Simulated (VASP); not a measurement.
Crystal: Rb.

```
CELL_PARAMETERS angstrom
0.00000 4.89919 4.89919
4.89919 0.00000 4.89919
4.89919 4.89919 0.00000
ATOMIC_POSITIONS crystal
Rb 0.12500 0.12500 0.12500
Rb 0.87500 0.87500 0.87500
```

This isn't the form of Rb at room conditions, which is bcc.

```yaml
Program: VASP 6.6.1
Task: relaxation of cell and atoms
Functional: PBEsol
Potentials_or_basis: VASP PAW PBE potentials, release 64 (Rb_sv)
Cutoff: 500 eV
k_mesh: 6 × 6 × 6
Occupations: fermi-dirac, width 0.1 eV
Spin: no spin polarisation
```

At the start: pressure 0.1 GPa; volume 117.59 Å³/atom.

How do energy, volume and symmetry change on relaxing?

Over 5 steps the energy falls by 4.9 meV/atom and the volume is 130.63 Å³/atom (+11.1 %); space group Fd-3m (No. 227, to 0.1 Å) before and after.

Step by step:
| step | energy change (eV) | largest force (eV/Å) | pressure (GPa) | volume (Å³) |
| --- | --- | --- | --- | --- |
| 1 | 0.0000 | 0.0000 | 0.13 | 235.18 |
| 2 | -0.0026 | 0.0000 | 0.11 | 238.51 |
| 3 | -0.0079 | 0.0000 | 0.06 | 248.70 |
| 4 | -0.0088 | 0.0000 | -0.03 | 269.94 |
| 5 | -0.0099 | 0.0000 | 0.00 | 261.26 |

Final structure:
```yaml
crystal:
  lattice:
    - [0.00000, 5.07397, 5.07397]
    - [5.07397, 0.00000, 5.07397]
    - [5.07397, 5.07397, 0.00000]
  atoms:
    - { symbol: Rb, position: [0.12500, 0.12500, 0.12500] }
    - { symbol: Rb, position: [0.87500, 0.87500, 0.87500] }
```

Caveat: the PAW data sets were made with another functional, which shifts forces and pressure a little.

The PBEsol cell relaxation behind this (2 atoms in its input) needed 8 min (wall time) on one MPI rank of Intel Xeon 8481C. Launch command: `mpirun -np 1 vasp_std > vasp.out`. The host was shared with other jobs.
